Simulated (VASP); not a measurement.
# SnO2 (P4_2/mnm) in VASP: a series of runs

Runs on SnO2. Level: PBEsol. Tasks: single point, relaxation of cell and atoms.

All numbers are computed with VASP 6.6.1; they aren't measurements. Logs are shortened: lines on timing, memory, paths and dates and some standing lists are left out, and cuts for length are marked.

### 1 The cell of the first run

It takes space group P4_2/mnm (No. 136, tetragonal). Conventional cell: a = 4.769 Å, b = 4.769 Å, c = 3.212 Å, α = 90.00°, β = 90.00°, γ = 90.00°. Sn (site symmetry mmm) has 6 O at 2.07 Å within 2.7 Å. O (site symmetry m2m) has 3 Sn at 2.07 Å and 1 O at 2.61 Å within 2.7 Å.

### 2 Single point, PBEsol

Input file INCAR:

```
SYSTEM = SnO2
  ALGO = Normal
  EDIFF = 1E-6
  ENCUT = 600
  GGA = PS
  GGA_COMPAT = .FALSE.
  ISIF = 2
  ISMEAR = -1
  LASPH = .TRUE.
  LCHARG = .TRUE.
  LELF = .TRUE.
  LREAL = .FALSE.
  LVHAR = .TRUE.
  LWAVE = .FALSE.
  NBANDS = 35
  NELM = 120
  PREC = Accurate
  SIGMA = 0.05
```

Input file KPOINTS:

```
k-points
0
G
  5 5 7
  0 0 0
```

Input file POSCAR:

```
SnO2
1.0
    4.7692497861      0.0000000000      0.0000000000
    0.0000000000      4.7692497861      0.0000000000
    0.0000000000      0.0000000000      3.2119546018
Sn O
2 4
Direct
    0.0000000000      0.0000000000      0.0000000000
    0.5000000000      0.5000000000      0.5000000000
    0.3062834117      0.3062834117      0.0000000000
    0.1937165883      0.8062834117      0.5000000000
    0.6937165883      0.6937165883      0.0000000000
    0.8062834117      0.1937165883      0.5000000000
```

Potentials or basis: VASP PAW PBE potentials, release 64 (Sn_d, O).

Launch:

```console
$ cat potpaw_PBE.64/Sn_d/POTCAR potpaw_PBE.64/O/POTCAR > POTCAR
$ mpirun -np 1 vasp_std > vasp.out
```

OUTCAR:

```text
SYSTEM = SnO2
   EDIFF = 1E-6
   ENCUT = 600
   GGA = PS
   ISIF = 2
   ISMEAR = -1
   LASPH = .TRUE.
   LREAL = .FALSE.
   NELM = 120
   PREC = Accurate

 ion  position               nearest neighbor table
   1  0.000  0.000  0.000-   3 2.07   5 2.07   4 2.07   6 2.07   4 2.07   6 2.07   2 3.74   2 3.74
                             2 3.74   2 3.74   2 3.74   2 3.74   2 3.74   2 3.74
   2  0.500  0.500  0.500-   4 2.07   6 2.07   5 2.07   3 2.07   3 2.07   5 2.07   1 3.74   1 3.74
                             1 3.74   1 3.74   1 3.74   1 3.74   1 3.74   1 3.74
   3  0.306  0.306  0.000-   1 2.07   2 2.07   2 2.07
   4  0.194  0.806  0.500-   2 2.07   1 2.07   1 2.07
   5  0.694  0.694  0.000-   1 2.07   2 2.07   2 2.07
   6  0.806  0.194  0.500-   2 2.07   1 2.07   1 2.07

  LATTYP: Found a simple tetragonal cell.
 ALAT       =     4.7692497861
 C/A-ratio  =     0.6734716666

  Lattice vectors:

 A1 = (   4.7692497861,   0.0000000000,   0.0000000000)
 A2 = (   0.0000000000,   4.7692497861,   0.0000000000)
 A3 = (   0.0000000000,   0.0000000000,   3.2119546018)

Analysis of symmetry for initial positions (statically):
=====================================================================
 Subroutine PRICEL returns:
 Original cell was already a primitive cell.

 Routine SETGRP: Setting up the symmetry group for a
 simple tetragonal supercell.

 Subroutine GETGRP returns: Found 16 space group operations
 (whereof  8 operations were pure point group operations)
 out of a pool of 16 trial point group operations.

The static configuration has the point symmetry D_2h.
 The point group associated with its full space group is D_4h.

Analysis of symmetry for dynamics (positions and initial velocities):
=====================================================================
 Subroutine PRICEL returns:
 Original cell was already a primitive cell.

 Routine SETGRP: Setting up the symmetry group for a
 simple tetragonal supercell.

 Subroutine GETGRP returns: Found 16 space group operations
 (whereof  8 operations were pure point group operations)
 out of a pool of 16 trial point group operations.

The dynamic configuration has the point symmetry D_2h.
 The point group associated with its full space group is D_4h.

 Subroutine INISYM returns: Found 16 space group operations
 (whereof  8 operations are pure point group operations),
 and found     1 'primitive' translations

[... 93 lines left out ...]
   ISTART =      0    job   : 0-new  1-cont  2-samecut
   ICHARG =      2    charge: 1-file 2-atom 10-const
   ISPIN  =      1    spin polarized calculation?
   LNONCOLLINEAR =      F non collinear calculations
   LSORBIT =      F    spin-orbit coupling
   LASPH  =      T    aspherical Exc in radial PAW
   ENCUT  =  600.0 eV  44.10 Ry    6.64 a.u.   9.53  9.53  6.42*2*pi/ulx,y,z
   NELM   =    120;   NELMIN=  2; NELMDL= -5     # of ELM steps
   EDIFF  = 0.1E-05   stopping-criterion for ELM
   LREAL  =      F    real-space projection
[... 7 lines left out ...]
   TEBEG  =    0.0;   TEEND  =   0.0 temperature during run
   PSTRESS=    0.0 pullay stress
   NELECT =      52.0000    total number of electrons
   NUPDOWN=      -1.0000    fix difference up-down
   EMIN   =  10.00;   EMAX   =-10.00  energy-range for DOS
   EFERMI =   0.00;   METHOD = LEGACY
   ISMEAR =    -1;   SIGMA  =   0.05  broadening in eV -4-tet -1-fermi 0-gaus
   EFERMI_NEDOS =   21; number of points for ismear=-14 and -15
   IALGO  =     38    algorithm
   IMIX   =      4    mixing-type and parameters
     AMIX     =   0.40;   BMIX     =  1.00
     AMIX_MAG =   1.60;   BMIX_MAG =  1.00
  volume/ion in A,a.u.               =      12.18        82.17
  Fermi-wavevector in a.u.,A,eV,Ry     =   1.461682  2.762178 29.069024  2.136513
  Thomas-Fermi vector in A             =   2.577984
   LORBIT       =      0    0 simple, 1 ext, 2 COOP (PROOUT), +10 PAW based schemes
   GGA     = PS    functional components
   LHFCALC =     F    Hartree Fock is set to
   AEXX    =    0.0000 exact exchange contribution
   IVDW    =     0    specifies the selected vdW correction
   LEPSILON=     F    determine dielectric tensor
   LRPA    =     F    only Hartree local field effects (RPA)
 non-spin polarized calculation
  energy-cutoff  :      600.00
  volume of cell :       73.06
 maximum number of plane-waves:      2461
 NGX is ok and might be reduce to    40

 number of electron      52.0000006 magnetization

 Free energy of the ion-electron system (eV)
  ---------------------------------------------------
  ext. energy  EPLUGINS =         0.00000000
  ---------------------------------------------------
  free energy    TOTEN  =       -39.67869422 eV

  energy without entropy =      -39.67869280  energy(sigma->0) =      -39.67869351

 E-fermi :   6.2359     XC(G=0): -11.4253

 val. band max:        5.7749825527   @ k =   0.0000   0.0000   0.0000
 cond. band min:       6.6878654994   @ k =   0.0000   0.0000   0.0000
 fundamental gap:      0.9128829467
 Fermi energy:         6.2359249111

 k-point     1 :       0.0000    0.0000    0.0000
  band No.  band energies     occupation
      1     -15.2294      2.00000
      2     -14.4805      2.00000
      3     -14.2368      2.00000
      4     -14.2115      2.00000
      5     -14.2115      2.00000
      6     -14.1423      2.00000
[... 901 lines left out ...]
     34      16.8757      0.00000
     35      18.3206      0.00000

------------------------ aborting loop because EDIFF is reached ----------------------------------------

  FORCE on cell =-STRESS in cart. coord.  units (eV):
  Direction    XX          YY          ZZ          XY          YZ          ZX
  --------------------------------------------------------------------------------------
  -------------------------------------------------------------------------------------
  Total        0.1568399      0.1568399      0.2966139      0.0000000      0.0000000      0.0000000
  in kB        3.4395179      3.4395179      6.5047799      0.0000000      0.0000000      0.0000000
  external PRESSURE =       4.4612719 kB  Pullay stress =       0.0000000 kB

 VOLUME and BASIS-vectors are now :
 -----------------------------------------------------------------------------
  energy-cutoff  :      600.00
  volume of cell :       73.06
      direct lattice vectors                 reciprocal lattice vectors
     4.769249786  0.000000000  0.000000000     0.209676583  0.000000000  0.000000000
     0.000000000  4.769249786  0.000000000     0.000000000  0.209676583  0.000000000
     0.000000000  0.000000000  3.211954602     0.000000000  0.000000000  0.311336904

 POSITION                                       TOTAL-FORCE (eV/Angst)
 -----------------------------------------------------------------------------------
      0.00000      0.00000      0.00000         0.000000      0.000000      0.000000
      2.38462      2.38462      1.60598         0.000000      0.000000      0.000000
      1.46074      1.46074      0.00000        -0.011140     -0.011140      0.000000
      0.92388      3.84537      1.60598         0.011140     -0.011140      0.000000
      3.30851      3.30851      0.00000         0.011140      0.011140      0.000000
      3.84537      0.92388      1.60598        -0.011140      0.011140      0.000000
 -----------------------------------------------------------------------------------
    total drift:                                0.000000      0.000000     -0.000000

  FREE ENERGIE OF THE ION-ELECTRON SYSTEM (eV)
  ---------------------------------------------------
  free  energy   TOTEN  =       -39.6786942177 eV

  energy  without entropy=      -39.6786927966  energy(sigma->0) =      -39.67869351
```

Wall time 2.4 min (1 thread of Intel Xeon 8259CL, shared host); peak memory 0.2 GiB.

Results:

```
Free energy            : -39.6787 eV
Pressure               : 0.4 GPa
Largest force          : 0.016 eV/Å
Band gap on the k mesh : 0.91 eV
```

Forces in eV/Å, atoms in the order of the input:
```
Sn   0.000  0.000  0.000
Sn   0.000  0.000  0.000
O   -0.011 -0.011  0.000
O    0.011 -0.011  0.000
O    0.011  0.011  0.000
O   -0.011  0.011  0.000
```

Stress tensor (GPa, compression positive):
```
0.34 0.00 0.00
0.00 0.34 0.00
0.00 0.00 0.65
```

Caveat: the PAW data sets were made with another functional, which shifts forces and pressure a little; spin-orbit coupling is left out, which moves the levels of the heavy elements.

### 3 Relaxation of cell and atoms, PBEsol

This run uses another cell than the first one, of 11.92 Å³/atom.

Input file INCAR:

```
SYSTEM = SnO2
ALGO = Normal ; EDIFF = 1E-7
EDIFFG = -0.01 ; ENCUT = 600
GGA = PS ; GGA_COMPAT = .False.
IBRION = 2 ; ISIF = 3
ISMEAR = -1 ; LASPH = .True.
LCHARG = .False. ; LREAL = .False.
LWAVE = .False. ; NELM = 120
NELMIN = 4 ; NSW = 80
PREC = Accurate ; SIGMA = 0.05
```

Input file KPOINTS:

```
k-points
0
Gamma
  5 5 7
  0 0 0
```

Input file POSCAR:

```
SnO2
1.0
    4.7380000000      0.0000000000      0.0000000000
    0.0000000000      4.7380000000      0.0000000000
    0.0000000000      0.0000000000      3.1865000000
Sn O
2 4
Direct
    0.0000000000      0.0000000000      0.0000000000
    0.5000000000      0.5000000000      0.5000000000
    0.3071000000      0.3071000000      0.0000000000
    0.1929000000      0.8071000000      0.5000000000
    0.6929000000      0.6929000000      0.0000000000
    0.8071000000      0.1929000000      0.5000000000
```

Potentials or basis: VASP PAW PBE potentials, release 64 (Sn_d, O).

Launch:

```console
$ cat potpaw_PBE.64/Sn_d/POTCAR potpaw_PBE.64/O/POTCAR > POTCAR
$ mpirun -np 1 vasp_std > vasp.out
```

Wall time 8.7 min (1 thread of Intel Xeon 8259CL, shared host); peak memory 0.21 GiB.

Results (log left out):

```yaml
Free_energy: -39.6755 eV
Relaxed_volume: 12.20 Å³/atom
Relaxed_cell: a = 4.770 Å, b = 4.770 Å, c = 3.217 Å, α = 90.00°, β = 90.00°, γ = 90.00°
Space_group_after_relaxing_to_0.1_Å: P4_2/mnm (No. 136)
Energy_gained_by_relaxing: 5.0 meV/atom
Ionic_steps: 5
Pressure_after_relaxing: 0.1 GPa
Largest_force_after_relaxing: 0.006 eV/Å
Band_gap_on_the_k_mesh: 0.89 eV
```

Forces on the atoms (eV/Å):
```
Sn   0.000  0.000  0.000
Sn   0.000  0.000  0.000
O   -0.004 -0.004  0.000
O    0.004 -0.004  0.000
O    0.004  0.004  0.000
O   -0.004  0.004  0.000
```

Stress tensor (GPa, compression positive):
```
0.09 0.00 0.00
0.00 0.09 0.00
0.00 0.00 0.01
```

Step by step:
| step | energy change (eV) | largest force (eV/Å) | pressure (GPa) | volume (Å³) |
| --- | --- | --- | --- | --- |
| 1 | 0.0000 | 0.2276 | 5.23 | 71.53 |
| 2 | 0.0237 | 0.2177 | -6.25 | 75.63 |
| 3 | -0.0301 | 0.0173 | -0.05 | 73.24 |
| 4 | -0.0301 | 0.0212 | 0.05 | 73.20 |
| 5 | -0.0302 | 0.0063 | 0.06 | 73.20 |

Final structure:
```
Sn O
1.0
     4.77040    0.00000    0.00000
     0.00000    4.77040    0.00000
     0.00000    0.00000    3.21666
Sn O
2 4
Direct
  0.00000 0.00000 0.00000
  0.50000 0.50000 0.50000
  0.30629 0.30629 0.00000
  0.19371 0.80629 0.50000
  0.69371 0.69371 0.00000
  0.80629 0.19371 0.50000
```

Levels at points of the mesh, in eV from the valence-band top:
```
           k point  band 22  band 23  band 24  band 25  band 26  band 27  band 28  band 29  band 30  band 31
(0.00, 0.00, 0.00)    -1.27    -1.27    -0.78    -0.78     0.00     0.89     5.82     6.02     6.02    10.15
```

Caveat: the PAW data sets were made with another functional, which shifts forces and pressure a little; spin-orbit coupling is left out, which moves the levels of the heavy elements.
